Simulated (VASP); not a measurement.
# GaP in VASP: relaxation of the atoms with LDA

Aim: the relaxation of the atoms of GaP with LDA.

All numbers are computed with VASP 6.6.1; they aren't measurements. Logs are shortened: lines on timing, memory, paths and dates and some standing lists are left out, and cuts for length are marked.

## (1) The cell of the first run

The cell holds a slab with vacuum, 6 atoms: a = 3.812 Å, b = 5.391 Å, c = 19.812 Å, α = 90.00°, β = 90.00°, γ = 90.00°.

## (2) Relaxation of the atoms, LDA

Input file INCAR:

```
SYSTEM = GaP
ALGO     = Normal         ! electronic algorithm
DIPOL    = 0.5 0.5 0.500
EDIFF    = 1E-7           ! SCF threshold, eV
EDIFFG   = -0.01          ! ionic threshold
ENCUT    = 450            ! plane-wave cutoff, eV
GGA      = CA             ! functional
GGA_COMPAT= .FALSE.      
IBRION   = 2              ! ionic algorithm
IDIPOL   = 3            
ISIF     = 2              ! what is computed and relaxed
ISMEAR   = -1             ! smearing method
KPAR     = 4            
LASPH    = .TRUE.         ! aspherical terms in the spheres
LCHARG   = .FALSE.        ! write CHGCAR
LDIPOL   = .TRUE.       
LREAL    = .FALSE.        ! projectors in reciprocal space
LWAVE    = .FALSE.        ! write WAVECAR
NELM     = 120            ! most SCF steps
NELMDL   = -8           
NELMIN   = 4            
NSW      = 32             ! ionic steps
PREC     = Accurate       ! precision mode
SIGMA    = 0.02           ! smearing width, eV
```

Input file KPOINTS:

```
k-points
0
G
  8 6 1
  0 0 0
```

Input file POSCAR:

```
GaP
1.0
    3.8120652633      0.0000000000      0.0000000000
    0.0000000000      5.3910743960      0.0000000000
    0.0000000000      0.0000000000     19.8121000000
Ga P
3 3
Direct
    0.2500000000      0.0885920196      0.4210578904
    0.7500000000      0.6676989205      0.5000005468
    0.2500000000      0.0885883568      0.5789414484
    0.7500000000      0.8722986125      0.3932592688
    0.2500000000      0.4105261279      0.4999996247
    0.7500000000      0.8722959627      0.6067412208
```

Potentials or basis: VASP PAW LDA potentials, release 64 (Ga_d, P).

Started as:

```console
> cat potpaw_LDA.64/Ga_d/POTCAR potpaw_LDA.64/P/POTCAR > POTCAR
> mpirun -np 4 vasp_std > vasp.out
```

OUTCAR:

```text
SYSTEM = GaP
   EDIFF = 1E-7
   EDIFFG = -0.01
   ENCUT = 450
   GGA = CA
   IBRION = 2
   ISIF = 2
   ISMEAR = -1
   LASPH = .TRUE.
   LREAL = .FALSE.
   NELM = 120
   NELMDL = -8
   NELMIN = 4
   NSW = 32
   PREC = Accurate

 ion  position               nearest neighbor table
   1  0.250  0.089  0.421-   4 2.30   4 2.30   5 2.34
   2  0.750  0.668  0.500-   5 2.36   5 2.36   6 2.39   4 2.39
   3  0.250  0.089  0.579-   6 2.30   6 2.30   5 2.34
   4  0.750  0.872  0.393-   1 2.30   1 2.30   2 2.39
   5  0.250  0.411  0.500-   1 2.34   3 2.34   2 2.36   2 2.36
   6  0.750  0.872  0.607-   3 2.30   3 2.30   2 2.39

  LATTYP: Found a simple orthorhombic cell.
 ALAT       =     3.8120652633
 B/A-ratio  =     1.4142135624
 C/A-ratio  =     5.1972090275

  Lattice vectors:

 A1 = (   3.8120652633,   0.0000000000,   0.0000000000)
 A2 = (   0.0000000000,   5.3910743960,   0.0000000000)
 A3 = (   0.0000000000,   0.0000000000,  19.8121000000)

Analysis of symmetry for initial positions (statically):
=====================================================================
 Subroutine PRICEL returns:
 Original cell was already a primitive cell.

 Routine SETGRP: Setting up the symmetry group for a
 simple orthorhombic supercell.

 Subroutine GETGRP returns: Found  4 space group operations
 (whereof  2 operations were pure point group operations)
 out of a pool of  8 trial point group operations.

The static configuration has the point symmetry C_1h.
 The point group associated with its full space group is C_2v.

Analysis of symmetry for dynamics (positions and initial velocities):
=====================================================================
 Subroutine PRICEL returns:
 Original cell was already a primitive cell.

 Routine SETGRP: Setting up the symmetry group for a
 simple orthorhombic supercell.

 Subroutine GETGRP returns: Found  4 space group operations
 (whereof  2 operations were pure point group operations)
 out of a pool of  8 trial point group operations.

The dynamic configuration has the point symmetry C_1h.
 The point group associated with its full space group is C_2v.

 Subroutine INISYM returns: Found  4 space group operations
 (whereof  2 operations are pure point group operations),
 and found     1 'primitive' translations

----------------------------------------------------------------------------------------

                                     Primitive cell

  volume of cell :     407.1610

  direct lattice vectors                    reciprocal lattice vectors
     3.812065263  0.000000000  0.000000000     0.262324995  0.000000000  0.000000000
     0.000000000  5.391074396  0.000000000     0.000000000  0.185491783  0.000000000
     0.000000000  0.000000000 19.812100000     0.000000000  0.000000000  0.050474205

  length of vectors
     3.812065263  5.391074396 19.812100000     0.262324995  0.185491783  0.050474205

  position of ions in fractional coordinates (direct lattice)
     0.250000000  0.088592020  0.421057890
     0.750000000  0.667698921  0.500000547
     0.250000000  0.088588357  0.578941448
     0.750000000  0.872298613  0.393259269
     0.250000000  0.410526128  0.499999625
     0.750000000  0.872295963  0.606741221

  ion indices of the primitive-cell ions
   primitive index   ion index
                 1           1
                 2           2
                 3           3
                 4           4
                 5           5
                 6           6

----------------------------------------------------------------------------------------

 KPOINTS: k-points

Automatic generation of k-mesh.
 Grid dimensions read from file:
 generate k-points for:    8    6    1

 Generating k-lattice:

  Cartesian coordinates                     Fractional coordinates (reciprocal lattice)
     0.032790624  0.000000000  0.000000000     0.125000000  0.000000000  0.000000000
     0.000000000  0.030915297  0.000000000     0.000000000  0.166666667  0.000000000
     0.000000000  0.000000000  0.050474205     0.000000000  0.000000000  1.000000000

  Length of vectors
     0.032790624  0.030915297  0.050474205

  Shift w.r.t. Gamma in fractional coordinates (k-lattice)
     0.000000000  0.000000000  0.000000000

 Subroutine IBZKPT returns following result:
 ===========================================

 Found     20 irreducible k-points:

 Following reciprocal coordinates:
            Coordinates               Weight
  0.000000  0.000000  0.000000      1.000000
  0.125000  0.000000  0.000000      2.000000
  0.250000  0.000000  0.000000      2.000000
  0.375000  0.000000  0.000000      2.000000
  0.500000  0.000000  0.000000      1.000000
  0.000000  0.166667  0.000000      2.000000
[... 12 lines left out ...]
  0.375000  0.500000  0.000000      2.000000
  0.500000  0.500000  0.000000      1.000000
   k-points           NKPTS =     20   k-points in BZ     NKDIM =     20   number of bands    NBANDS=     32
   number of dos      NEDOS =    301   number of ions     NIONS =      6
   total plane-waves  NPLWV = 156800
   dimension x,y,z NGX =    28 NGY =   40 NGZ =  140
   dimension x,y,z NGXF=    56 NGYF=   80 NGZF=  280
   ions per type =               3   3
   NGX,Y,Z   is equivalent  to a cutoff of  12.21, 12.33, 11.75 a.u.
   NGXF,Y,Z  is equivalent  to a cutoff of  24.42, 24.67, 23.50 a.u.
 SYSTEM =  GaP
   PREC   = accura    normal or accurate (medium, high low for compatibility)
   ISTART =      0    job   : 0-new  1-cont  2-samecut
   ICHARG =      2    charge: 1-file 2-atom 10-const
   ISPIN  =      1    spin polarized calculation?
   LNONCOLLINEAR =      F non collinear calculations
   LSORBIT =      F    spin-orbit coupling
   LASPH  =      T    aspherical Exc in radial PAW
   ENCUT  =  450.0 eV  33.07 Ry    5.75 a.u.   6.59  9.32 34.27*2*pi/ulx,y,z
   NELM   =    120;   NELMIN=  4; NELMDL= -8     # of ELM steps
   EDIFF  = 0.1E-06   stopping-criterion for ELM
   LREAL  =      F    real-space projection
   EDIFFG = -.1E-01   stopping-criterion for IOM
   NSW    =     32    number of steps for IOM
   IBRION =      2    ionic relax: 0-MD 1-quasi-New 2-CG
   NFREE  =      1    steps in history (QN), initial steepest desc. (CG)
   ISIF   =      2    stress and relaxation
   ISYM   =      2    0-nonsym 1-usesym 2-fastsym
   POTIM  = 0.5000    time-step for ionic-motion
   TEBEG  =    0.0;   TEEND  =   0.0 temperature during run
   PSTRESS=    0.0 pullay stress
   NELECT =      54.0000    total number of electrons
   NUPDOWN=      -1.0000    fix difference up-down
   EMIN   =  10.00;   EMAX   =-10.00  energy-range for DOS
   EFERMI =   0.00;   METHOD = LEGACY
   ISMEAR =    -1;   SIGMA  =   0.02  broadening in eV -4-tet -1-fermi 0-gaus
   EFERMI_NEDOS =   21; number of points for ismear=-14 and -15
   IALGO  =     38    algorithm
   IMIX   =      4    mixing-type and parameters
     AMIX     =   0.40;   BMIX     =  1.00
     AMIX_MAG =   1.60;   BMIX_MAG =  1.00
  volume/ion in A,a.u.               =      67.86       457.94
  Fermi-wavevector in a.u.,A,eV,Ry     =   0.834867  1.577670  9.483303  0.697003
  Thomas-Fermi vector in A             =   1.948330
   LORBIT       =      0    0 simple, 1 ext, 2 COOP (PROOUT), +10 PAW based schemes
   GGA     = CA    functional components
   LHFCALC =     F    Hartree Fock is set to
   AEXX    =    0.0000 exact exchange contribution
   IVDW    =     0    specifies the selected vdW correction
   LEPSILON=     F    determine dielectric tensor
   LRPA    =     F    only Hartree local field effects (RPA)
 conjugate gradient relaxation of ions
 non-spin polarized calculation
  energy-cutoff  :      450.00
  volume of cell :      407.16
 maximum number of plane-waves:      8878
 NGX is ok and might be reduce to    28
   NGX = 13   NGY = 19   NGZ = 69

 dipolmoment           0.000000      0.000000      0.000000 electrons x Angstroem

 number of electron      54.0000016 magnetization

 dipolmoment           0.000000      0.000000     -0.000002 electrons x Angstroem

 Free energy of the ion-electron system (eV)
  ---------------------------------------------------
  ext. energy  EPLUGINS =         0.00000000
  ---------------------------------------------------
  free energy    TOTEN  =       -28.65181318 eV

  energy without entropy =      -28.65176342  energy(sigma->0) =      -28.65178830

 E-fermi :  -2.4798     XC(G=0):  -3.7622

 val. band max:       -2.5869383708   @ k =   0.0000   0.0000   0.0000
 cond. band min:      -2.3726716542   @ k =   0.5000   0.0000   0.0000
 fundamental gap:      0.2142667166
 Fermi energy:        -2.4798041635

 k-point     1 :       0.0000    0.0000    0.0000
  band No.  band energies     occupation
      1     -17.4590      2.00000
      2     -17.4076      2.00000
      3     -17.4051      2.00000
      4     -17.3010      2.00000
      5     -17.2988      2.00000
      6     -17.2959      2.00000
[... 24 lines left out ...]
     31       0.5134      0.00000
     32       1.3167      0.00000

 k-point     2 :       0.1250    0.0000    0.0000
  band No.  band energies     occupation
      1     -17.4573      2.00000
      2     -17.4033      2.00000
      3     -17.4028      2.00000
      4     -17.3046      2.00000
      5     -17.3038      2.00000
      6     -17.2915      2.00000
[... 24 lines left out ...]
     31       1.0622      0.00000
     32       1.3796      0.00000
[... 593 lines left out ...]
     31       1.3877      0.00000
     32       1.4004      0.00000

 k-point    20 :       0.5000    0.5000    0.0000
  band No.  band energies     occupation
      1     -17.4417      2.00000
      2     -17.3828      2.00000
      3     -17.3723      2.00000
      4     -17.3473      2.00000
      5     -17.3454      2.00000
      6     -17.2950      2.00000
[... 24 lines left out ...]
     31       0.9757      0.00000
     32       1.2395      0.00000

------------------------ aborting loop because EDIFF is reached ----------------------------------------

 vacuum level on the upper side and lower side of the slab       (xc-potential included)        -0.076        -0.076

  FORCE on cell =-STRESS in cart. coord.  units (eV):
  Direction    XX          YY          ZZ          XY          YZ          ZX
  --------------------------------------------------------------------------------------
  -------------------------------------------------------------------------------------
  Total       -2.6482467     -1.9969353     -0.0284658      0.0000000      0.0000000      0.0000000
  in kB      -10.4208433     -7.8579348     -0.1120127      0.0000000      0.0000000      0.0000000
  external PRESSURE =      -6.1302636 kB  Pullay stress =       0.0000000 kB

 VOLUME and BASIS-vectors are now :
 -----------------------------------------------------------------------------
  energy-cutoff  :      450.00
  volume of cell :      407.16
      direct lattice vectors                 reciprocal lattice vectors
     3.812065263  0.000000000  0.000000000     0.262324995  0.000000000  0.000000000
     0.000000000  5.391074396  0.000000000     0.000000000  0.185491783  0.000000000
     0.000000000  0.000000000 19.812100000     0.000000000  0.000000000  0.050474205

 POSITION                                       TOTAL-FORCE (eV/Angst)
 -----------------------------------------------------------------------------------
      0.95302      0.47761      8.34204         0.000000     -0.005318     -0.005414
      2.85905      3.59961      9.90606         0.000000      0.006517      0.000000
      0.95302      0.47759     11.47005         0.000000     -0.005318      0.005414
      2.85905      4.70263      7.79129         0.000000      0.001618     -0.006753
      0.95302      2.21318      9.90604         0.000000      0.000882      0.000000
      2.85905      4.70261     12.02082         0.000000      0.001618      0.006753
 -----------------------------------------------------------------------------------
    total drift:                                0.000000      0.001103      0.002439

  FREE ENERGIE OF THE ION-ELECTRON SYSTEM (eV)
  ---------------------------------------------------
  free  energy   TOTEN  =       -28.6518131810 eV

  energy  without entropy=      -28.6517634207  energy(sigma->0) =      -28.65178830

 reached required accuracy - stopping structural energy minimisation

 vacuum level on the upper side and lower side of the slab         2.886         2.886
```

Run time: 2.6 min. Hardware: 4 MPI ranks of AMD EPYC 7R43 (Zen 3), shared host; peak memory 0.37 GiB.

What came out:

```yaml
Free_energy: -28.6518 eV
Largest_force_after_relaxing: 0.008 eV/Å
Band_gap_on_the_k_mesh: 0.21 eV (least direct gap 0.72 eV)
```

Forces on the atoms (eV/Å):
```
Ga   0.000 -0.005 -0.005
Ga   0.000  0.007  0.000
Ga   0.000 -0.005  0.005
P    0.000  0.002 -0.007
P    0.000  0.001  0.000
P    0.000  0.002  0.007
```

Final structure:
```
CELL_PARAMETERS angstrom
3.81207 0.00000 0.00000
0.00000 5.39107 0.00000
0.00000 0.00000 19.81210
ATOMIC_POSITIONS crystal
Ga 0.25000 0.08859 0.42106
Ga 0.75000 0.66770 0.50000
Ga 0.25000 0.08859 0.57894
P 0.75000 0.87230 0.39326
P 0.25000 0.41053 0.50000
P 0.75000 0.87230 0.60674
```

Levels at points of the mesh, in eV from the valence-band top:
```csv
k point,band 23,band 24,band 25,band 26,band 27,band 28,band 29,band 30,band 31,band 32
"(0.00, 0.00, 0.00)",-2.15,-0.89,-0.86,-0.81,0.00,1.65,1.80,3.03,3.10,3.90
"(0.50, 0.00, 0.00)",-2.11,-2.00,-1.58,-1.44,-0.50,0.21,2.00,3.19,3.21,3.61
"(0.00, 0.50, 0.00)",-1.34,-1.16,-1.02,-0.84,-0.25,1.04,2.28,2.82,3.55,3.67
"(0.50, 0.50, 0.00)",-2.66,-2.48,-2.10,-0.62,-0.45,0.99,3.02,3.19,3.56,3.83
```

Caveat: the relaxation stopped at its first step, so nothing moved; semilocal functionals underestimate gaps, and a narrow one can read as zero.
